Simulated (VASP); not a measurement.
# RaS: single point with PBEsol

Crystal: RaS.

```
Ra S
1.0
     2.14382   -6.33478    0.00000
     2.14382    6.33478    0.00000
     0.00000    0.00000    4.98940
Ra S
2 2
Direct
  0.87751 0.12249 0.25000
  0.12249 0.87751 0.75000
  0.62471 0.37529 0.25000
  0.37529 0.62471 0.75000
```

```yaml
Program: VASP 6.6.1
Task: single point
Functional: PBEsol
Potentials_or_basis: VASP PAW PBE potentials, release 64 (Ra_sv, S)
Cutoff: 520 eV
k_mesh: 4 × 4 × 4
Occupations: gaussian, width 0.05 eV
Spin: no spin polarisation
```

```
Pressure               : -1.9 GPa
Largest force          : 0.006 eV/Å
Band gap on the k mesh : 2.24 eV
```

Forces in eV/Å, atoms in the order of the input:
```
Ra   0.000  0.006  0.000
Ra   0.000 -0.006  0.000
S    0.000  0.005  0.000
S    0.000 -0.005  0.000
```

Levels at points of the mesh, in eV from the valence-band top:
| k point | band 13 | band 14 | band 15 | band 16 | band 17 | band 18 | band 19 | band 20 |
| --- | --- | --- | --- | --- | --- | --- | --- | --- |
| (0.00, 0.00, 0.00) | -0.11 | -0.10 | -0.01 | 0.00 | 2.33 | 2.61 | 2.99 | 3.16 |
| (0.50, 0.00, 0.00) | -1.58 | -1.35 | -1.08 | -0.12 | 4.48 | 4.57 | 4.75 | 5.29 |
| (0.50, 0.50, 0.00) | -0.41 | -0.09 | -0.02 | 0.00 | 2.24 | 3.28 | 3.95 | 4.53 |
| (0.00, 0.00, 0.50) | -0.71 | -0.71 | -0.50 | -0.50 | 4.35 | 4.35 | 4.40 | 4.40 |
| (0.50, 0.00, 0.50) | -0.52 | -0.52 | -0.12 | -0.12 | 3.16 | 3.16 | 4.54 | 4.54 |
| (0.50, 0.50, 0.50) | -0.71 | -0.71 | -0.62 | -0.62 | 4.55 | 4.55 | 5.04 | 5.04 |

Run time: 89 s on 1 thread of AMD EPYC 9R45 96-Core Processor (Zen 5) (shared host), peak memory 0.31 GiB.

Caveat: the PAW data sets were made with another functional, which shifts forces and pressure a little; spin-orbit coupling is left out, which moves the levels of the heavy elements. A k mesh can miss the band edges.
